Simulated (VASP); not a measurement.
Input of a VASP 6.6.1 run:

File INCAR:

```
SYSTEM = Ge
ALGO = Normal
EDIFF = 1E-6
ENCUT = 520
GGA = CA
ISIF = 2
ISMEAR = -1
LASPH = .True.
LCHARG = .False.
LREAL = .False.
LWAVE = .False.
NBANDS = 58
NELM = 80
PREC = Accurate
SIGMA = 0.05
```

The input KPOINTS:

```
k-points
0
Gamma
  4 4 4
  0 0 0
```

The input POSCAR:

```
Ge
1.0
    0.0000000000      5.6578200000      5.6578200000
    5.6578200000      0.0000000000      5.6578200000
    2.8289100000      2.8289100000      0.0000000000
Ge
7
Direct
    0.1090459753      0.1064873927      0.2844666320
    0.0065599471      0.4838570333      0.0095831964
    0.1120778851      0.6366108324      0.2513114592
    0.5122956368      0.0108694692     -0.0231652827
    0.9142146622      0.0227858080      0.0629995299
    0.4950176040      0.5163316436     -0.0113490708
    0.6320384883      0.6293077546      0.2386537571
```

Potentials or basis: VASP PAW LDA potentials, release 64 (Ge_d).

The run is started by

```sh
$ cat potpaw_LDA.64/Ge_d/POTCAR > POTCAR
$ mpirun -np 1 vasp_std > vasp.out
```

Task: What does it give for the pressure?

Result: -5.1 GPa.

Task: What does it give for the largest force?

Result: 0.452 eV/Å.

Task: Predict the band gap on the k mesh.

Result: Zero (bands 49 and 50 overlap by 1.43 eV).

Stress tensor (GPa, compression positive):
```
-4.68  1.12  0.71
 1.12 -4.68 -0.71
 0.71 -0.71 -6.04
```

Caveat: the k points lie up to 0.39 Å⁻¹ apart, too coarse for converged energies and pressures of a metal.

The LDA single point behind this (7 atoms in its input) took 5.2 min of wall time on one MPI rank of Intel Xeon Platinum 8259CL (Skylake/Cascade Lake). The host was shared with other jobs, which can slow a run.
